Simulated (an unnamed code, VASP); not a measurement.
## One calculation of TiPtC6N6, two programs

```xyz
14
Lattice="0.0000 5.3076 5.3076 5.3076 0.0000 5.3076 5.3076 5.3076 0.0000" Properties=species:S:1:pos:R:3 pbc="T T T"
Ti    5.3076    5.3076    5.3076
Pt    0.0000    0.0000    0.0000
C     2.0162    5.3076    5.3076
C     5.3076    2.0162    5.3076
C     5.3076    5.3076    2.0162
C     8.5989    5.3076    5.3076
C     5.3076    8.5989    5.3076
C     5.3076    5.3076    8.5989
N     3.1809    5.3076    5.3076
N     5.3076    3.1809    5.3076
N     5.3076    5.3076    3.1809
N     7.4342    5.3076    5.3076
N     5.3076    7.4342    5.3076
N     5.3076    5.3076    7.4342
```

Alike in both runs: functional PBE; k mesh 6 × 6 × 6; occupations gaussian, width 0.1 eV; collinear spin.

The unnamed code relaxed the structure, and its values are those at the end. VASP's run is a single point on that final structure, the one shown.

```csv
,VASP,unnamed code
version,VASP 6.6.1,unnamed code
potentials or method,"VASP PAW PBE potentials, release 64 (Ti_sv, Pt, C, N)","scalar-relativistic, plane waves, PAW"
plane-wave cutoff (eV),520,420
valence electrons in the cell,76,84
```

```tsv
	VASP	unnamed code	unnamed code less VASP
gap on the k mesh at the Fermi level (eV)	none	none	-
pressure (GPa)	0.3	0.0	-0.34
rms of the force components (eV/Å)	0.221	0.001	-0.2205
net moment per atom (μB)	0.14	0.14	0.000
size of the moment on the site where the two differ most (μB)	1.22	0.98	-0.239
```

Site moments also hang on the region over which each program counts them. A gap of «none» marks a metal or a gap that the smearing closes. One of these differences is far larger than is usual between the two programs; its cause wasn't traced. The functional is the same, so the differences come from potentials, cutoffs and numerics. VASP's potentials hold 76 valence electrons a cell and the unnamed code's 84, so a difference there can come from the potentials and not from the codes. The unnamed code's warnings: xc potential rough in thin density.

Neither program's run includes spin-orbit coupling. Noted on VASP's run: the standard files for N, O and F lose accuracy on very short bonds.

Run times:

|  | unnamed code | VASP |
| --- | --- | --- |
| wall time | 176 s | not given |
| run on | 1 thread | 1 core |
| processor | Arm Neoverse V1 | virtual AMD Turin |
| launch command | `dft run input.yaml --threads 1 --pin off --max-ram 2560MiB --backend cpu --events-out ev --progress --plain --runs-dir out` | `mpirun -np 1 vasp_std > vasp.out` |

Each run was timed once on a shared host, so it is rough. The unnamed code's time covers its whole relaxation, of 3 steps. The unnamed code was a development build.
